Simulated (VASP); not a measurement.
# BaH2 (P6/mmm) in VASP: a series of runs

Runs on BaH2. Level: PBE. Tasks: single point, relaxation of cell and atoms.

Everything below comes from runs of VASP 6.6.1. Logs are shortened: lines on timing, memory, paths and dates and some standing lists are left out, and cuts for length are marked.

## (1) The cell of the first run

Symmetry: P6/mmm, No. 191, hexagonal system. The conventional cell has a = 3.276 Å, b = 3.276 Å, c = 2.974 Å, α = 90.00°, β = 90.00°, γ = 120.00°. Within 3.3 Å of Ba (site symmetry 6/mmm) lie 12 H at 2.41 Å and 8 Ba at 2.97 to 3.28 Å. Within 2.5 Å of H (site symmetry -6m2) lie 3 H at 1.89 Å and 6 Ba at 2.41 Å.

## (2) Single point, PBE

INCAR

```
SYSTEM = BaH2
  ALGO = Normal
  EDIFF = 1E-6
  ENCUT = 500
  GGA = PE
  GGA_COMPAT = .False.
  ISIF = 2
  ISMEAR = 1
  LASPH = .True.
  LCHARG = .False.
  LREAL = .False.
  LWAVE = .False.
  NBANDS = 13
  NELM = 120
  PREC = Accurate
  SIGMA = 0.2
```

KPOINTS

```
k-points
0
Gamma
  15 15 14
  0 0 0
```

POSCAR

```
BaH2
1.0
    3.2760858799      0.0000000000      0.0000000000
   -1.6380429399      2.8371735969      0.0000000000
    0.0000000000      0.0000000000      2.9739766234
Ba H
1 2
Direct
    0.0000000000      0.0000000000      0.0000000000
    0.3333333333      0.6666666667      0.5000000000
    0.6666666667      0.3333333333      0.5000000000
```

Potentials or basis: VASP PAW PBE potentials, release 64 (Ba_sv, H).

Run with:

```bash
$ cat potpaw_PBE.64/Ba_sv/POTCAR potpaw_PBE.64/H/POTCAR > POTCAR
$ mpirun -np 1 vasp_std > vasp.out
```

OUTCAR:

```text
SYSTEM = BaH2
   EDIFF = 1E-6
   ENCUT = 500
   GGA = PE
   ISIF = 2
   ISMEAR = 1
   LASPH = .True.
   LREAL = .False.
   NELM = 120
   PREC = Accurate

 ion  position               nearest neighbor table
   1  0.000  0.000  0.000-   2 2.41   3 2.41   2 2.41   3 2.41   2 2.41   2 2.41   3 2.41   3 2.41
                             3 2.41   3 2.41   2 2.41   2 2.41
   2  0.333  0.667  0.500-   1 2.41   1 2.41   1 2.41   1 2.41   1 2.41   1 2.41
   3  0.667  0.333  0.500-   1 2.41   1 2.41   1 2.41   1 2.41   1 2.41   1 2.41

  LATTYP: Found a hexagonal cell.
 ALAT       =     3.2760858799
 C/A-ratio  =     0.9077834747

  Lattice vectors:

 A1 = (   3.2760858799,   0.0000000000,   0.0000000000)
 A2 = (  -1.6380429399,   2.8371735969,   0.0000000000)
 A3 = (   0.0000000000,   0.0000000000,   2.9739766234)

Analysis of symmetry for initial positions (statically):
=====================================================================
 Subroutine PRICEL returns:
 Original cell was already a primitive cell.

 Routine SETGRP: Setting up the symmetry group for a
 hexagonal supercell.

 Subroutine GETGRP returns: Found 24 space group operations
 (whereof 24 operations were pure point group operations)
 out of a pool of 24 trial point group operations.

The static configuration has the point symmetry D_6h.

Analysis of symmetry for dynamics (positions and initial velocities):
=====================================================================
 Subroutine PRICEL returns:
 Original cell was already a primitive cell.

 Routine SETGRP: Setting up the symmetry group for a
 hexagonal supercell.

 Subroutine GETGRP returns: Found 24 space group operations
 (whereof 24 operations were pure point group operations)
 out of a pool of 24 trial point group operations.

The dynamic configuration has the point symmetry D_6h.

 Subroutine INISYM returns: Found 24 space group operations
 (whereof 24 operations are pure point group operations),
 and found     1 'primitive' translations

----------------------------------------------------------------------------------------

                                     Primitive cell

  volume of cell :      27.6426

  direct lattice vectors                    reciprocal lattice vectors
     3.276085880  0.000000000  0.000000000     0.305242303  0.176231726  0.000000000
    -1.638042940  2.837173597  0.000000000     0.000000000  0.352463452  0.000000000
     0.000000000  0.000000000  2.973976623     0.000000000  0.000000000  0.336250121

  length of vectors
     3.276085880  3.276085880  2.973976623     0.352463452  0.352463452  0.336250121

  position of ions in fractional coordinates (direct lattice)
     0.000000000  0.000000000  0.000000000
     0.333333333  0.666666667  0.500000000
     0.666666667  0.333333333  0.500000000

  ion indices of the primitive-cell ions
   primitive index   ion index
                 1           1
                 2           2
                 3           3

----------------------------------------------------------------------------------------

 KPOINTS: k-points

Automatic generation of k-mesh.
 Grid dimensions read from file:
 generate k-points for:   15   15   14

 Generating k-lattice:

  Cartesian coordinates                     Fractional coordinates (reciprocal lattice)
     0.020349487  0.011748782  0.000000000     0.066666667  0.000000000  0.000000000
     0.000000000  0.023497563  0.000000000     0.000000000  0.066666667  0.000000000
     0.000000000  0.000000000  0.024017866     0.000000000  0.000000000  0.071428571

  Length of vectors
     0.023497563  0.023497563  0.024017866

  Shift w.r.t. Gamma in fractional coordinates (k-lattice)
     0.000000000  0.000000000  0.000000000

 Subroutine IBZKPT returns following result:
 ===========================================

 Found    216 irreducible k-points:

 Following reciprocal coordinates:
            Coordinates               Weight
  0.000000  0.000000  0.000000      1.000000
  0.066667  0.000000  0.000000      6.000000
  0.133333  0.000000  0.000000      6.000000
  0.200000 -0.000000  0.000000      6.000000
  0.266667  0.000000  0.000000      6.000000
  0.333333 -0.000000  0.000000      6.000000
[... 16 lines left out ...]
  0.333333  0.200000  0.000000     12.000000
  0.400000  0.200000  0.000000      6.000000
 [... further k-points ...]
   k-points           NKPTS =    216   k-points in BZ     NKDIM =    216   number of bands    NBANDS=     13
   number of dos      NEDOS =    301   number of ions     NIONS =      3
   total plane-waves  NPLWV =  13824
   dimension x,y,z NGX =    24 NGY =   24 NGZ =   24
   dimension x,y,z NGXF=    48 NGYF=   48 NGZF=   48
   ions per type =               1   2
   NGX,Y,Z   is equivalent  to a cutoff of  12.18, 12.18, 13.42 a.u.
   NGXF,Y,Z  is equivalent  to a cutoff of  24.36, 24.36, 26.83 a.u.
 SYSTEM =  BaH2
   PREC   = accura    normal or accurate (medium, high low for compatibility)
   ISTART =      0    job   : 0-new  1-cont  2-samecut
   ICHARG =      2    charge: 1-file 2-atom 10-const
   ISPIN  =      1    spin polarized calculation?
   LNONCOLLINEAR =      F non collinear calculations
   LSORBIT =      F    spin-orbit coupling
   LASPH  =      T    aspherical Exc in radial PAW
   ENCUT  =  500.0 eV  36.75 Ry    6.06 a.u.   5.97  5.97  5.42*2*pi/ulx,y,z
   NELM   =    120;   NELMIN=  2; NELMDL= -5     # of ELM steps
   EDIFF  = 0.1E-05   stopping-criterion for ELM
   LREAL  =      F    real-space projection
   EDIFFG = 0.1E-04   stopping-criterion for IOM
   NSW    =      0    number of steps for IOM
   IBRION =     -1    ionic relax: 0-MD 1-quasi-New 2-CG
   NFREE  =      0    steps in history (QN), initial steepest desc. (CG)
   ISIF   =      2    stress and relaxation
   ISYM   =      2    0-nonsym 1-usesym 2-fastsym
   POTIM  = 0.5000    time-step for ionic-motion
   TEBEG  =    0.0;   TEEND  =   0.0 temperature during run
   PSTRESS=    0.0 pullay stress
   NELECT =      12.0000    total number of electrons
   NUPDOWN=      -1.0000    fix difference up-down
   EMIN   =  10.00;   EMAX   =-10.00  energy-range for DOS
   EFERMI =   0.00;   METHOD = LEGACY
   ISMEAR =     1;   SIGMA  =   0.20  broadening in eV -4-tet -1-fermi 0-gaus
   EFERMI_NEDOS =   21; number of points for ismear=-14 and -15
   IALGO  =     38    algorithm
   IMIX   =      4    mixing-type and parameters
     AMIX     =   0.40;   BMIX     =  1.00
     AMIX_MAG =   1.60;   BMIX_MAG =  1.00
  volume/ion in A,a.u.               =       9.21        62.18
  Fermi-wavevector in a.u.,A,eV,Ry     =   1.239583  2.342473 20.906255  1.536566
  Thomas-Fermi vector in A             =   2.374060
   LORBIT       =      0    0 simple, 1 ext, 2 COOP (PROOUT), +10 PAW based schemes
   GGA     = PE    functional components
   LHFCALC =     F    Hartree Fock is set to
   AEXX    =    0.0000 exact exchange contribution
   IVDW    =     0    specifies the selected vdW correction
   LEPSILON=     F    determine dielectric tensor
   LRPA    =     F    only Hartree local field effects (RPA)
 non-spin polarized calculation
 Methfessel and Paxton  Order N= 1 SIGMA  =   0.20
  energy-cutoff  :      500.00
  volume of cell :       27.64
 maximum number of plane-waves:       720
 NGX is ok and might be reduce to    24
   NGX = 11   NGY = 11   NGZ = 11

 number of electron      12.0000001 magnetization

 Free energy of the ion-electron system (eV)
  ---------------------------------------------------
  ext. energy  EPLUGINS =         0.00000000
  ---------------------------------------------------
  free energy    TOTEN  =        -7.15429107 eV

  energy without entropy =       -7.15383550  energy(sigma->0) =       -7.15413921

 E-fermi :   6.5282     XC(G=0): -11.5003

 val. band max:        6.4718859307   @ k =   0.2000  -0.0000   0.5000
 cond. band min:       6.5360396747   @ k =   0.3333  -0.0000   0.5000
 fundamental gap:      0.0641537440
 Fermi energy:         6.5281715875

 k-point     1 :       0.0000    0.0000    0.0000
  band No.  band energies     occupation
      1     -22.9468      2.00000
      2      -5.6003      2.00000
      3      -5.6003      2.00000
      4      -5.1469      2.00000
      5      -0.7452      2.00000
      6       5.3412      2.00000
      7       6.9561     -0.00992
      8       8.1428     -0.00000
      9       8.1428     -0.00000
     10      17.1599      0.00000
     11      17.1599      0.00000
     12      18.7444      0.00000
     13      20.9185      0.00000

 k-point     2 :       0.0667    0.0000    0.0000
  band No.  band energies     occupation
      1     -22.9114      2.00000
      2      -5.9341      2.00000
      3      -5.6526      2.00000
      4      -5.1206      2.00000
      5      -0.4747      2.00000
      6       5.4852      2.00000
      7       6.0147      2.00170
      8       8.3503     -0.00000
      9       9.2830     -0.00000
     10      16.2065      0.00000
     11      17.0755      0.00000
     12      19.7446      0.00000
     13      19.8734      0.00000

 k-point     3 :       0.1333    0.0000    0.0000
  band No.  band energies     occupation
      1     -22.8094      2.00000
      2      -6.7312      2.00000
      3      -5.7957      2.00000
      4      -5.0452      2.00000
      5       0.1332      2.00000
      6       4.8266      2.00000
      7       5.9739      2.00063
      8       8.9568     -0.00000
      9      10.9500      0.00000
     10      14.8475      0.00000
     11      16.8502      0.00000
     12      18.4365      0.00000
     13      21.0661      0.00000
[... 305 lines left out ...]
 k-point    23 :       0.3333    0.2000    0.0000
  band No.  band energies     occupation
      1     -21.9664      2.00000
      2      -9.8403      2.00000
      3      -7.9560      2.00000
      4      -4.4506      2.00000
      5       2.8472      2.00000
      6       4.1751      2.00000
      7       7.5469     -0.00000
      8      11.2520      0.00000
      9      12.8056      0.00000
     10      13.6056      0.00000
     11      13.6976      0.00000
     12      17.2604      0.00000
     13      21.3468      0.00000

 k-point    24 :       0.4000    0.2000    0.0000
  band No.  band energies     occupation
      1     -21.9278      2.00000
      2      -9.9264      2.00000
      3      -8.0608      2.00000
      4      -4.4248      2.00000
      5       2.8203      2.00000
      6       4.4371      2.00000
      7       7.4534     -0.00000
      8      11.1740      0.00000
      9      13.0151      0.00000
     10      13.4641      0.00000
     11      14.1687      0.00000
     12      16.1154      0.00000
     13      22.0924      0.00000

 [... further k-points ...]

------------------------ aborting loop because EDIFF is reached ----------------------------------------

  FORCE on cell =-STRESS in cart. coord.  units (eV):
  Direction    XX          YY          ZZ          XY          YZ          ZX
  --------------------------------------------------------------------------------------
  -------------------------------------------------------------------------------------
  Total        9.2275719      9.2275719      9.3897672      0.0000000      0.0000000      0.0000000
  in kB      534.8343350    534.8343350    544.2352543      0.0000000      0.0000000      0.0000000
  external PRESSURE =     537.9679748 kB  Pullay stress =       0.0000000 kB

 VOLUME and BASIS-vectors are now :
 -----------------------------------------------------------------------------
  energy-cutoff  :      500.00
  volume of cell :       27.64
      direct lattice vectors                 reciprocal lattice vectors
     3.276085880  0.000000000  0.000000000     0.305242303  0.176231726  0.000000000
    -1.638042940  2.837173597  0.000000000     0.000000000  0.352463452  0.000000000
     0.000000000  0.000000000  2.973976623     0.000000000  0.000000000  0.336250121

 POSITION                                       TOTAL-FORCE (eV/Angst)
 -----------------------------------------------------------------------------------
      0.00000      0.00000      0.00000         0.000000      0.000000      0.000000
     -0.00000      1.89145      1.48699        -0.000000      0.000000      0.000000
      1.63804      0.94572      1.48699         0.000000     -0.000000     -0.000000
 -----------------------------------------------------------------------------------
    total drift:                               -0.000000      0.000000      0.000000

  FREE ENERGIE OF THE ION-ELECTRON SYSTEM (eV)
  ---------------------------------------------------
  free  energy   TOTEN  =        -7.1542910690 eV

  energy  without entropy=       -7.1538355004  energy(sigma->0) =       -7.15413921
```

Wall time 35 s (1 thread of Intel Xeon 8481C, shared host); peak memory 0.2 GiB.

What came out:

| Quantity | Value |
| --- | --- |
| Free energy | -7.1543 eV |
| Pressure | 53.8 GPa |
| Band gap on the k mesh | zero (bands 6 and 7 overlap by 2.04 eV) |

Stress tensor (GPa, compression positive):
```
53.48  0.00  0.00
 0.00 53.48  0.00
 0.00  0.00 54.42
```

Levels at points of the mesh, in eV from the Fermi level:
| k point | band 2 | band 3 | band 4 | band 5 | band 6 | band 7 | band 8 | band 9 | band 10 | band 11 |
| --- | --- | --- | --- | --- | --- | --- | --- | --- | --- | --- |
| (0.00, 0.00, 0.00) | -12.13 | -12.13 | -11.68 | -7.27 | -1.19 | 0.43 | 1.61 | 1.61 | 10.63 | 10.63 |
| (0.00, 0.00, 0.50) | -17.56 | -11.42 | -11.42 | -3.38 | 0.42 | 2.02 | 3.62 | 3.62 | 3.83 | 3.83 |

Caveat: the cell stands under pressure; spin-orbit coupling is left out, which moves the levels of the heavy elements.

## (3) Single point, PBE

INCAR

```
ALGO = Normal
EDIFF = 1E-6
ENCUT = 500
GGA = PE
GGA_COMPAT = False
ISIF = 2
ISMEAR = 0
LASPH = True
LCHARG = True
LELF = True
LREAL = False
LVHAR = True
LWAVE = False
NBANDS = 13
NELM = 120
PREC = Accurate
SIGMA = 0.1
```

KPOINTS

```
k-points
0
Gamma
  6 6 6
```

POSCAR

```
BaH2
1.0
    3.2715849674      0.0000000000      0.0000000000
   -1.6357924837      2.8332756924      0.0000000000
    0.0000000000      0.0000000000      2.9786661573
Ba H
1 2
Direct
    0.0000000000      0.0000000000      0.0000000000
    0.3333333333      0.6666666667      0.5000000000
    0.6666666667      0.3333333333      0.5000000000
```

Potentials or basis: VASP PAW PBE potentials, release 64 (Ba_sv, H).

Run with:

```bash
$ cat potpaw_PBE.64/Ba_sv/POTCAR potpaw_PBE.64/H/POTCAR > POTCAR
$ mpirun -np 1 vasp_std > vasp.out
```

Wall time 13 s (1 thread of Intel Xeon 8481C, shared host); peak memory 0.14 GiB.

The run converged. Its results:

* Free energy: -7.1652 eV
* Pressure: 53.8 GPa
* Band gap on the k mesh: zero (bands 6 and 7 overlap by 2.01 eV)

Stress tensor (GPa, compression positive):
```
53.31  0.00  0.00
 0.00 53.31  0.00
 0.00  0.00 54.72
```

Levels at points of the mesh, in eV from the Fermi level:
```csv
k point,band 3,band 4,band 5,band 6,band 7,band 8,band 9,band 10
"(0.00, 0.00, 0.00)",-12.06,-11.65,-7.28,-1.15,0.45,1.66,1.66,10.67
"(0.50, 0.00, 0.00)",-13.10,-10.97,-5.59,-1.94,0.53,4.14,8.76,9.15
"(0.00, 0.00, 0.50)",-11.36,-11.36,-3.36,0.46,2.02,3.65,3.65,3.91
"(0.50, 0.00, 0.50)",-15.29,-12.29,-8.02,-2.17,-0.56,1.48,10.90,11.38
```

Caveat: the k points lie up to 0.37 Å⁻¹ apart, too coarse for converged energies and pressures of a metal; spin-orbit coupling is left out, which moves the levels of the heavy elements.

## (4) Relaxation of cell and atoms, PBE, target pressure 45 GPa, at which the enthalpy is minimised

INCAR

```
PREC = Accurate
ENCUT = 500
EDIFF = 1E-7
ISMEAR = 1
SIGMA = 0.2
LREAL = F
LASPH = T
NELM = 120
ALGO = Normal
ISIF = 3
LWAVE = F
LCHARG = F
GGA = PE
IBRION = 2
NSW = 100
EDIFFG = -0.002
PSTRESS = 450.0
GGA_COMPAT = F
NELMIN = 4
```

KPOINTS

```
Automatic mesh
0
Gamma
  15 15 14
```

POSCAR is that of step 3.

Run with:

```bash
$ cat potpaw_PBE.64/Ba_sv/POTCAR potpaw_PBE.64/H/POTCAR > POTCAR
$ mpirun -np 1 vasp_std > vasp.out
```

Wall time 1.7 min (1 thread of Intel Xeon (Emerald Rapids), shared host); peak memory 0.2 GiB.

It converged, with:

| Property | Result |
| --- | --- |
| Free energy | -7.5395 eV |
| Relaxed volume | 9.63 Å³/atom |
| Relaxed cell | a = 3.334 Å, b = 3.334 Å, c = 3.002 Å, α = 90.00°, β = 90.00°, γ = 120.00° |
| Space group after relaxing (to 0.1 Å) | P6/mmm (No. 191) |
| Energy change on relaxing (the run minimises the enthalpy) | -132.0 meV/atom |
| Ionic steps | 5 |
| Pressure after relaxing | 45.0 GPa |
| Band gap on the k mesh | zero (bands 6 and 7 overlap by 1.87 eV) |

The path:
```csv
step,energy change (eV),largest force (eV/Å),pressure (GPa),volume (Å³)
1,0.0000,0.0000,53.92,27.61
2,-0.6064,0.0000,39.47,29.71
3,-0.3740,0.0000,45.00,28.83
4,-0.3878,0.0000,44.99,28.87
5,-0.3959,0.0000,45.00,28.90
```

Final structure:
```
Ba H
1.0
     3.33394    0.00000    0.00000
    -1.66697    2.88728    0.00000
     0.00000    0.00000    3.00197
Ba H
1 2
Direct
  0.00000 0.00000 0.00000
  0.33333 0.66667 0.50000
  0.66667 0.33333 0.50000
```

Levels at points of the mesh, in eV from the Fermi level:
| k point | band 4 | band 5 | band 6 | band 7 | band 8 | band 9 |
| --- | --- | --- | --- | --- | --- | --- |
| (0.00, 0.00, 0.00) | -11.77 | -7.26 | -1.09 | 0.33 | 1.57 | 1.57 |
| (0.00, 0.00, 0.50) | -11.66 | -3.54 | 0.23 | 1.86 | 3.53 | 3.53 |

Caveat: the cell is relaxed towards a set pressure, so the run minimises the enthalpy, not the energy; spin-orbit coupling is left out, which moves the levels of the heavy elements.

## (5) Summary

```csv
task,cell,k mesh,smearing,gap on the mesh (eV),pressure (GPa)
single point,"a = 3.276, b = 3.276, c = 2.974 Å, angles 90.0, 90.0, 120.0°, 3 atoms",15 × 15 × 14,methfessel-paxton 0.2 eV,none,53.8
single point,"a = 3.272, b = 3.272, c = 2.979 Å, angles 90.0, 90.0, 120.0°, 3 atoms",6 × 6 × 6,gaussian 0.1 eV,none,53.8
relaxation of cell and atoms,"relaxed to 45 GPa from a = 3.272, b = 3.272, c = 2.979 Å, angles 90.0, 90.0, 120.0°, 3 atoms",15 × 15 × 14,methfessel-paxton 0.2 eV,none,45.0
```

Alike in all rows: level PBE; potentials or basis VASP PAW PBE potentials, release 64 (Ba_sv, H); no spin polarisation; cutoff (eV) 500.

Caveats: some runs use coarse meshes; spin-orbit coupling is left out, which moves the levels of the heavy elements; the cell stands under pressure (at least some runs); the cell is relaxed towards a set pressure, so the run minimises the enthalpy, not the energy (at least some runs).

Absolute energies hang on the potentials; compare differences alone.

The gap in the log of VASP goes by the Fermi energy; the results here count the filled bands.